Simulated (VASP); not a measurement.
# CrTe3P (Pm-3m) in VASP: a series of runs

The runs below take CrTe3P through single point, relaxation of cell and atoms, with r2SCAN.

All numbers are computed with VASP 6.6.1; they aren't measurements. Logs are shortened: lines on timing, memory, paths and dates and some standing lists are left out, and cuts for length are marked.

## 1. The cell of the first run

Symmetry: Pm-3m, No. 221, cubic system. The conventional cell has a = 5.272 Å, b = 5.272 Å, c = 5.272 Å, α = 90.00°, β = 90.00°, γ = 90.00°. Within 4.9 Å of Cr (site symmetry m-3m) lie 12 Te at 3.73 Å and 8 P at 4.57 Å. Within 3.5 Å of Te (site symmetry 4/mmm) lie 2 P at 2.64 Å. Within 3.5 Å of P (site symmetry m-3m) lie 6 Te at 2.64 Å.

## 2. Single point, r2SCAN, collinear spin

POSCAR

```
CrTe3P
1.0
    5.2719800505      0.0000000000      0.0000000000
    0.0000000000      5.2719800505      0.0000000000
    0.0000000000      0.0000000000      5.2719800505
Cr Te P
1 3 1
Direct
    0.0000000000      0.0000000000      0.0000000000
    0.0000000000      0.5000000000      0.5000000000
    0.5000000000      0.0000000000      0.5000000000
    0.5000000000      0.5000000000      0.0000000000
    0.5000000000      0.5000000000      0.5000000000
```

INCAR.step1

```
SYSTEM = CrTe3P
ALGO = Normal ; EDIFF = 1E-5
ENCUT = 550 ; GGA = PE
GGA_COMPAT = .FALSE. ; ISMEAR = 0
ISPIN = 2 ; LASPH = .TRUE.
LCHARG = .FALSE. ; LMAXMIX = 4
LREAL = .FALSE. ; LWAVE = .TRUE.
MAGMOM = 4.91 -0.18 -0.18 -0.18 0 ; NBANDS = 30
NELM = 200 ; PREC = Accurate
SIGMA = 0.1
```

INCAR.step2

```
SYSTEM = CrTe3P
ALGO = Normal ; EDIFF = 1E-6
ENCUT = 550 ; GGA_COMPAT = .FALSE.
ISIF = 2 ; ISMEAR = 0
ISPIN = 2 ; ISTART = 1
LASPH = .TRUE. ; LCHARG = .FALSE.
LMAXMIX = 4 ; LMIXTAU = .TRUE.
LORBIT = 11 ; LREAL = .FALSE.
LWAVE = .FALSE. ; MAGMOM = 4.91 -0.18 -0.18 -0.18 0
METAGGA = R2SCAN ; NBANDS = 30
NELM = 200 ; PREC = Accurate
SIGMA = 0.1
```

KPOINTS

```
k-points
0
G
  4 4 4
  0 0 0
```

Potentials or basis: VASP PAW PBE potentials, release 64 (Cr_pv, Te, P).

Launch:

```
cat potpaw_PBE.64/Cr_pv/POTCAR potpaw_PBE.64/Te/POTCAR potpaw_PBE.64/P/POTCAR > POTCAR
cp INCAR.step1 INCAR
mpirun -np 1 vasp_std > vasp.out
cp INCAR.step2 INCAR
mpirun -np 1 vasp_std > vasp.out
```

OUTCAR:

```text
SYSTEM = CrTe3P
   EDIFF = 1E-6
   ENCUT = 550
   ISIF = 2
   ISMEAR = 0
   ISPIN = 2
   ISTART = 1
   LASPH = .TRUE.
   LORBIT = 11
   LREAL = .FALSE.
   METAGGA = R2SCAN
   NELM = 200
   PREC = Accurate

 ion  position               nearest neighbor table
   1  0.000  0.000  0.000-
   2  0.000  0.500  0.500-   5 2.64   5 2.64
   3  0.500  0.000  0.500-   5 2.64   5 2.64
   4  0.500  0.500  0.000-   5 2.64   5 2.64
   5  0.500  0.500  0.500-   2 2.64   3 2.64   4 2.64   4 2.64   3 2.64   2 2.64

  LATTYP: Found a simple cubic cell.
 ALAT       =     5.2719800505

  Lattice vectors:

 A1 = (   5.2719800505,   0.0000000000,   0.0000000000)
 A2 = (   0.0000000000,   5.2719800505,   0.0000000000)
 A3 = (   0.0000000000,   0.0000000000,   5.2719800505)

Analysis of symmetry for initial positions (statically):
=====================================================================
 Subroutine PRICEL returns:
 Original cell was already a primitive cell.

 Routine SETGRP: Setting up the symmetry group for a
 simple cubic supercell.

 Subroutine GETGRP returns: Found 48 space group operations
 (whereof 48 operations were pure point group operations)
 out of a pool of 48 trial point group operations.

The static configuration has the point symmetry O_h .

Analysis of symmetry for dynamics (positions and initial velocities):
=====================================================================
 Subroutine PRICEL returns:
 Original cell was already a primitive cell.

 Routine SETGRP: Setting up the symmetry group for a
 simple cubic supercell.

 Subroutine GETGRP returns: Found 48 space group operations
 (whereof 48 operations were pure point group operations)
 out of a pool of 48 trial point group operations.

The dynamic configuration has the point symmetry O_h .

Analysis of structural, dynamic, and magnetic symmetry:
=====================================================================
 Subroutine PRICEL returns:
 Original cell was already a primitive cell.

 Routine SETGRP: Setting up the symmetry group for a
 simple cubic supercell.

 Subroutine GETGRP returns: Found 48 space group operations
 (whereof 48 operations were pure point group operations)
 out of a pool of 48 trial point group operations.

The overall configuration has the point symmetry O_h .

 Subroutine INISYM returns: Found 48 space group operations
 (whereof 48 operations are pure point group operations),
 and found     1 'primitive' translations

----------------------------------------------------------------------------------------

                                     Primitive cell

  volume of cell :     146.5282

  direct lattice vectors                    reciprocal lattice vectors
     5.271980050  0.000000000  0.000000000     0.189682053  0.000000000  0.000000000
     0.000000000  5.271980050  0.000000000     0.000000000  0.189682053  0.000000000
     0.000000000  0.000000000  5.271980050     0.000000000  0.000000000  0.189682053

  length of vectors
     5.271980050  5.271980050  5.271980050     0.189682053  0.189682053  0.189682053

  position of ions in fractional coordinates (direct lattice)
     0.000000000  0.000000000  0.000000000
     0.000000000  0.500000000  0.500000000
     0.500000000  0.000000000  0.500000000
     0.500000000  0.500000000  0.000000000
     0.500000000  0.500000000  0.500000000

  ion indices of the primitive-cell ions
   primitive index   ion index
                 1           1
                 2           2
                 3           3
                 4           4
                 5           5

----------------------------------------------------------------------------------------

 KPOINTS: k-points

Automatic generation of k-mesh.
 Grid dimensions read from file:
 generate k-points for:    4    4    4

 Generating k-lattice:

  Cartesian coordinates                     Fractional coordinates (reciprocal lattice)
     0.047420513  0.000000000  0.000000000     0.250000000  0.000000000  0.000000000
     0.000000000  0.047420513  0.000000000     0.000000000  0.250000000  0.000000000
     0.000000000  0.000000000  0.047420513     0.000000000  0.000000000  0.250000000

  Length of vectors
     0.047420513  0.047420513  0.047420513

  Shift w.r.t. Gamma in fractional coordinates (k-lattice)
     0.000000000  0.000000000  0.000000000

 Subroutine IBZKPT returns following result:
 ===========================================

 Found     10 irreducible k-points:

 Following reciprocal coordinates:
            Coordinates               Weight
  0.000000  0.000000  0.000000      1.000000
  0.250000  0.000000  0.000000      6.000000
  0.500000  0.000000  0.000000      3.000000
  0.250000  0.250000  0.000000     12.000000
  0.500000  0.250000  0.000000     12.000000
  0.500000  0.500000  0.000000      3.000000
  0.250000  0.250000  0.250000      8.000000
  0.500000  0.250000  0.250000     12.000000
  0.500000  0.500000  0.250000      6.000000
  0.500000  0.500000  0.500000      1.000000
   k-points           NKPTS =     10   k-points in BZ     NKDIM =     10   number of bands    NBANDS=     30
   number of dos      NEDOS =    301   number of ions     NIONS =      5
   total plane-waves  NPLWV =  64000
   dimension x,y,z NGX =    40 NGY =   40 NGZ =   40
   dimension x,y,z NGXF=    80 NGYF=   80 NGZF=   80
   ions per type =               1   3   1
   NGX,Y,Z   is equivalent  to a cutoff of  12.61, 12.61, 12.61 a.u.
   NGXF,Y,Z  is equivalent  to a cutoff of  25.23, 25.23, 25.23 a.u.
 SYSTEM =  CrTe3P
   PREC   = accura    normal or accurate (medium, high low for compatibility)
   ISTART =      1    job   : 0-new  1-cont  2-samecut
   ICHARG =      0    charge: 1-file 2-atom 10-const
   ISPIN  =      2    spin polarized calculation?
   LNONCOLLINEAR =      F non collinear calculations
   LSORBIT =      F    spin-orbit coupling
   LASPH  =      T    aspherical Exc in radial PAW
   ENCUT  =  550.0 eV  40.42 Ry    6.36 a.u.  10.08 10.08 10.08*2*pi/ulx,y,z
   NELM   =    200;   NELMIN=  2; NELMDL=  0     # of ELM steps
   EDIFF  = 0.1E-05   stopping-criterion for ELM
   LREAL  =      F    real-space projection
   EDIFFG = 0.1E-04   stopping-criterion for IOM
   NSW    =      0    number of steps for IOM
   IBRION =     -1    ionic relax: 0-MD 1-quasi-New 2-CG
   NFREE  =      0    steps in history (QN), initial steepest desc. (CG)
   ISIF   =      2    stress and relaxation
   ISYM   =      2    0-nonsym 1-usesym 2-fastsym
   POTIM  = 0.5000    time-step for ionic-motion
   TEBEG  =    0.0;   TEEND  =   0.0 temperature during run
   PSTRESS=    0.0 pullay stress
   NELECT =      35.0000    total number of electrons
   NUPDOWN=      -1.0000    fix difference up-down
   EMIN   =  10.00;   EMAX   =-10.00  energy-range for DOS
   EFERMI =   0.00;   METHOD = LEGACY
   ISMEAR =     0;   SIGMA  =   0.10  broadening in eV -4-tet -1-fermi 0-gaus
   EFERMI_NEDOS =   21; number of points for ismear=-14 and -15
   IALGO  =     38    algorithm
   IMIX   =      4    mixing-type and parameters
     AMIX     =   0.40;   BMIX     =  1.00
     AMIX_MAG =   1.60;   BMIX_MAG =  1.00
  volume/ion in A,a.u.               =      29.31       197.76
  Fermi-wavevector in a.u.,A,eV,Ry     =   1.015758  1.919505 14.038017  1.031765
  Thomas-Fermi vector in A             =   2.149063
   LORBIT       =     11    0 simple, 1 ext, 2 COOP (PROOUT), +10 PAW based schemes
   METAGGA = R2SCAN    functional components
   LHFCALC =     F    Hartree Fock is set to
   AEXX    =    0.0000 exact exchange contribution
   IVDW    =     0    specifies the selected vdW correction
   LEPSILON=     F    determine dielectric tensor
   LRPA    =     F    only Hartree local field effects (RPA)
 spin polarized calculation
 Gauss-broadening in eV      SIGMA  =   0.10
  energy-cutoff  :      550.00
  volume of cell :      146.53
 maximum number of plane-waves:      4337
   NGX = 21   NGY = 21   NGZ = 21

 number of electron      35.0000018 magnetization       3.6456402

 Free energy of the ion-electron system (eV)
  ---------------------------------------------------
  ext. energy  EPLUGINS =         0.00000000
  ---------------------------------------------------
  free energy    TOTEN  =       -96.86005627 eV

  energy without entropy =      -96.84348837  energy(sigma->0) =      -96.85177232

 E-fermi :   5.1434     XC(G=0):  -9.6278

 val. band max:        5.1093698883   @ k =   0.5000   0.0000   0.0000
 cond. band min:       5.2531447945   @ k =   0.5000   0.5000   0.0000
 fundamental gap:      0.1437749062
 Fermi energy:         5.1433516478

 spin component 1

 k-point     1 :       0.0000    0.0000    0.0000
  band No.  band energies     occupation
      1     -40.2258      1.00000
      2     -40.2258      1.00000
      3     -40.2258      1.00000
      4      -9.1804      1.00000
      5      -4.9710      1.00000
      6      -4.9710      1.00000
[... 287 lines left out ...]
      6      -6.1229      1.00000
[... 21 lines left out ...]
     28      11.7952      0.00000
     29      11.7952      0.00000
 Fermi energy:         5.1433516478

 spin component 2

 k-point     1 :       0.0000    0.0000    0.0000
  band No.  band energies     occupation
      1     -34.7869      1.00000
      2     -34.7869      1.00000
      3     -34.7869      1.00000
      4      -9.3224      1.00000
      5      -5.5178      1.00000
      6      -5.5178      1.00000
[... 287 lines left out ...]
      6      -6.5884      1.00000
[... 21 lines left out ...]
     28      12.9963      0.00000
     29      13.6756      0.00000
 [bands above 29 left out]

------------------------ aborting loop because EDIFF is reached ----------------------------------------

  FORCE on cell =-STRESS in cart. coord.  units (eV):
  Direction    XX          YY          ZZ          XY          YZ          ZX
  --------------------------------------------------------------------------------------
  -------------------------------------------------------------------------------------
  Total       -0.0542821     -0.0542821     -0.0542821     -0.0000000     -0.0000000      0.0000000
  in kB       -0.5935347     -0.5935347     -0.5935347     -0.0000000     -0.0000000      0.0000000
  external PRESSURE =      -0.5935347 kB  Pullay stress =       0.0000000 kB

 VOLUME and BASIS-vectors are now :
 -----------------------------------------------------------------------------
  energy-cutoff  :      550.00
  volume of cell :      146.53
      direct lattice vectors                 reciprocal lattice vectors
     5.271980050  0.000000000  0.000000000     0.189682053  0.000000000  0.000000000
     0.000000000  5.271980050  0.000000000     0.000000000  0.189682053  0.000000000
     0.000000000  0.000000000  5.271980050     0.000000000  0.000000000  0.189682053

 POSITION                                       TOTAL-FORCE (eV/Angst)
 -----------------------------------------------------------------------------------
      0.00000      0.00000      0.00000         0.000000      0.000000      0.000000
      0.00000      2.63599      2.63599         0.000000      0.000000      0.000000
      2.63599      0.00000      2.63599         0.000000      0.000000      0.000000
      2.63599      2.63599      0.00000         0.000000      0.000000      0.000000
      2.63599      2.63599      2.63599         0.000000      0.000000      0.000000
 -----------------------------------------------------------------------------------
    total drift:                                0.000000     -0.000000     -0.000000

  FREE ENERGIE OF THE ION-ELECTRON SYSTEM (eV)
  ---------------------------------------------------
  free  energy   TOTEN  =       -96.8600562726 eV

  energy  without entropy=      -96.8434883709  energy(sigma->0) =      -96.85177232

 total charge

# of ion       s       p       d       tot
------------------------------------------
    1        0.120   6.025   4.213  10.358
    2        1.423   1.868   0.051   3.343
    3        1.423   1.868   0.051   3.343
    4        1.423   1.868   0.051   3.343
    5        1.081   1.337   0.000   2.418
--------------------------------------------------
tot          5.471  12.967   4.366  22.804

 magnetization (x)

# of ion       s       p       d       tot
------------------------------------------
    1        0.086   0.017   4.143   4.246
    2       -0.004  -0.315   0.004  -0.314
    3       -0.004  -0.315   0.004  -0.314
    4       -0.004  -0.315   0.004  -0.314
    5       -0.028   0.187   0.000   0.159
--------------------------------------------------
tot          0.047  -0.742   4.157   3.462
```

It took 9.6 min on 1 thread of Oxide Virtual Turin-like, shared host; peak memory 0.33 GiB.

Results:

| Quantity | Value |
| --- | --- |
| Free energy | -96.8601 eV |
| Pressure | -0.1 GPa |
| Net moment | 3.65 μB per cell |
| Site moments | Cr +4.25; Te -0.31; P +0.16 μB |
| Valence electrons inside the program's atomic spheres | Cr 10.36; Te 3.34; P 2.42 |

Caveat: the PAW data sets were made with another functional, which shifts forces and pressure a little; spin-orbit coupling is left out, which moves the levels of the heavy elements; a cell with one magnetic atom can't hold antiferromagnetic order, which such compounds often take.

## 3. Relaxation of cell and atoms, r2SCAN, collinear spin

This run uses another cell than the first one, of 24.20 Å³/atom.

Changes to POSCAR since step 2:

```diff
@@ -2,5 +2,5 @@
 1.0
-    5.2719800505      0.0000000000      0.0000000000
-    0.0000000000      5.2719800505      0.0000000000
-    0.0000000000      0.0000000000      5.2719800505
+    4.9459895272      0.0000000000      0.0000000000
+    0.0000000000      4.9459895272      0.0000000000
+    0.0000000000      0.0000000000      4.9459895272
 Cr Te P
```

INCAR.step1

```
  PREC = Accurate
  ENCUT = 550
  ISMEAR = 0
  SIGMA = 0.1
  LREAL = False
  LASPH = True
  NELM = 200
  ISPIN = 2
  MAGMOM = 4.91 -0.18 -0.18 -0.18 0
  LMAXMIX = 4
  GGA = PE
  ALGO = Normal
  EDIFF = 1E-5
  LWAVE = True
  LCHARG = False
  GGA_COMPAT = False
  IBRION = 2
  ISIF = 3
  EDIFFG = -0.005
  NELMIN = 4
  NSW = 100
```

INCAR.step2

```
  PREC = Accurate
  ENCUT = 550
  EDIFF = 1E-7
  ISMEAR = 0
  SIGMA = 0.1
  LREAL = False
  LASPH = True
  NELM = 200
  ALGO = Normal
  ISIF = 3
  LWAVE = False
  LCHARG = False
  ISPIN = 2
  MAGMOM = 4.91 -0.18 -0.18 -0.18 0
  LORBIT = 11
  LMAXMIX = 4
  METAGGA = R2SCAN
  LMIXTAU = True
  IBRION = 2
  NSW = 90
  EDIFFG = -0.04
  ISTART = 1
  GGA_COMPAT = False
  NELMIN = 4
```

KPOINTS

```
regular mesh
0
Gamma
  4 4 4
```

Potentials or basis: VASP PAW PBE potentials, release 64 (Cr_pv, Te, P).

Launch:

```
cat potpaw_PBE.64/Cr_pv/POTCAR potpaw_PBE.64/Te/POTCAR potpaw_PBE.64/P/POTCAR > POTCAR
cp INCAR.step1 INCAR
mpirun -np 1 vasp_std > vasp.out
cp INCAR.step2 INCAR
mpirun -np 1 vasp_std > vasp.out
```

Wall time 85 min (1 thread of Oxide Virtual Turin-like, shared host); peak memory 0.34 GiB.

Results (log left out):

- Free energy: -96.8561 eV
- Relaxed volume: 29.23 Å³/atom
- Relaxed cell: a = 5.268 Å, b = 5.268 Å, c = 5.268 Å, α = 90.00°, β = 90.00°, γ = 90.00°
- Space group after relaxing (to 0.1 Å): Pm-3m (No. 221)
- Energy gained by relaxing: 171.0 meV/atom
- Ionic steps: 3
- Pressure after relaxing: 0.0 GPa
- Net moment: 3.65 μB per cell
- Site moments: Cr +4.25; Te -0.31; P +0.16 μB
- Valence electrons inside the program's atomic spheres: Cr 10.36; Te 3.34; P 2.42

The path:
| step | energy change (eV) | largest force (eV/Å) | pressure (GPa) | volume (Å³) |
| --- | --- | --- | --- | --- |
| 1 | 0.0000 | 0.0000 | 12.68 | 120.99 |
| 2 | -0.7465 | 0.0000 | -2.81 | 157.71 |
| 3 | -0.8548 | 0.0000 | 0.04 | 146.16 |

Final structure:
```xyz
5
Lattice="5.2676 0.0000 0.0000 0.0000 5.2676 0.0000 0.0000 0.0000 5.2676" Properties=species:S:1:pos:R:3 pbc="T T T"
Cr    0.0000    0.0000    0.0000
Te    0.0000    2.6338    2.6338
Te    2.6338    0.0000    2.6338
Te    2.6338    2.6338    0.0000
P     2.6338    2.6338    2.6338
```

Levels at points of the mesh, in eV from the Fermi level:
Spin up:
| k point | band 16 | band 17 | band 18 | band 19 | band 20 | band 21 | band 22 | band 23 |
| --- | --- | --- | --- | --- | --- | --- | --- | --- |
| (0.00, 0.00, 0.00) | -0.75 | -0.75 | -0.75 | -0.50 | -0.50 | -0.50 | 0.37 | 3.68 |
| (0.50, 0.00, 0.00) | -1.01 | -0.89 | -0.46 | -0.03 | 0.11 | 0.25 | 0.25 | 3.54 |
| (0.50, 0.50, 0.00) | -0.87 | -0.58 | -0.20 | -0.20 | -0.20 | -0.20 | 1.17 | 1.43 |
| (0.50, 0.50, 0.50) | -0.56 | -0.54 | -0.54 | -0.23 | -0.23 | -0.23 | 1.32 | 1.32 |
Spin down:
```tsv
k point	band 14	band 15	band 16	band 17	band 18	band 19
(0.00, 0.00, 0.00)	-1.01	-1.01	-1.01	2.31	3.35	3.35
(0.50, 0.00, 0.00)	-0.99	-0.99	-0.24	-0.06	3.80	4.24
(0.50, 0.50, 0.00)	-1.06	0.11	0.11	0.63	0.68	3.38
(0.50, 0.50, 0.50)	-0.04	-0.04	0.79	0.79	0.79	1.26
```

Caveat: the volume moved by over 15 % at a fixed basis, so the end points are rough; the PAW data sets were made with another functional, which shifts forces and pressure a little; spin-orbit coupling is left out, which moves the levels of the heavy elements; a cell with one magnetic atom can't hold antiferromagnetic order, which such compounds often take.
